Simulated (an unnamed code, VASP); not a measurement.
# TlSbO2: VASP beside the unnamed code

The input INCAR:

```
PREC     = Accurate       # precision mode
ENCUT    = 520            # plane-wave cutoff, eV
EDIFF    = 1E-6           # SCF threshold, eV
ISMEAR   = -1             # smearing method
SIGMA    = 0.02           # smearing width, eV
LREAL    = False          # projectors in reciprocal space
LASPH    = True           # aspherical terms in the spheres
NELM     = 60             # most SCF steps
ALGO     = Normal         # electronic algorithm
ISIF     = 2              # what is computed and relaxed
LWAVE    = False          # write WAVECAR
LCHARG   = True           # write CHGCAR
GGA      = PE             # functional
LELF     = True           # ELF
LVHAR    = True         
NBANDS   = 23             # bands
```

The input KPOINTS:

```
Automatic mesh
0
Gamma
  8 8 8
```

POSCAR

```
TlSbO2
1.0
    1.8071763361      1.0433737441      6.7028859138
   -1.8071763361      1.0433737441      6.7028859138
    0.0000000000     -2.0867474883      6.7028859138
Tl Sb O
1 1 2
Direct
    1.0000000000      0.0000000000      0.0000000000
    0.5000000000      0.5000000000      0.5000000000
    0.2271168170      0.2271168170      0.2271168170
    0.7728831830      0.7728831830      0.7728831830
```

Input for the unnamed code:

```yaml
crystal:
  lattice:
    - [1.8071763361, 1.0433737441, 6.7028859138]
    - [-1.8071763361, 1.0433737441, 6.7028859138]
    - [0.0, -2.0867474883, 6.7028859138]
  atoms:
    - { symbol: Tl, position: [1.0, 0.0, 0.0] }
    - { symbol: Sb, position: [0.5, 0.5, 0.5] }
    - { symbol: O, position: [0.227116817, 0.227116817, 0.227116817] }
    - { symbol: O, position: [0.772883183, 0.772883183, 0.772883183] }
kpoints:
  mp_grid: { grid: [8, 8, 8] }
hamiltonian:
  xc: pbe
scf:
  occupations: { method: fermi_dirac, width: 0.02 }
  n_extra_bands: 5
output:
  forces: true
  stress: true
  eigenvalues: true
```

Alike in both runs: task single point; functional PBE; k mesh 8 × 8 × 8; occupations fermi-dirac, width 0.02 eV; no spin polarisation.

|  | VASP | unnamed code |
| --- | --- | --- |
| version | VASP 6.6.1 | unnamed code |
| potentials or method | VASP PAW PBE potentials, release 64 (Tl_d, Sb, O) | plane waves, PAW |
| plane-wave cutoff (eV) | 520 | 420 |
| valence electrons in the cell | 30 | 40 |

|  | VASP | unnamed code | unnamed code less VASP |
| --- | --- | --- | --- |
| pressure (GPa) | -4.8 | -4.3 | +0.46 |
| traceless stress, the component that is largest in VASP (GPa) | 0.37 | 0.28 | -0.087 |
| rms of the force components (eV/Å) | 0.105 | 0.087 | -0.0174 |

Atom by atom the forces differ by 0.017 eV/Å (rms over components). With one functional, cell and mesh, what is left measures potentials, basis and numerics. VASP's potentials hold 30 valence electrons a cell and the unnamed code's 40, so a difference there can come from the potentials and not from the codes.

Neither program's run includes spin-orbit coupling.

How long it took:

|  | VASP | unnamed code |
| --- | --- | --- |
| wall time | not given | 3 s |
| run on | 1 core | 2 threads |
| processor | Intel Xeon 6975P-C (Granite Rapids) | Arm Neoverse V2 |
| launch command | `mpirun -np 1 vasp_std > vasp.out` | `dft run input.yaml --threads 2 --pin off --max-ram 2764MiB --backend cpu --events-out ev --progress --plain --runs-dir out` |

Each time is that of a single run on a shared host, so it is rough. A run may also have computed things that aren't shown. The unnamed code was a development build. These times show the scale of the cost.
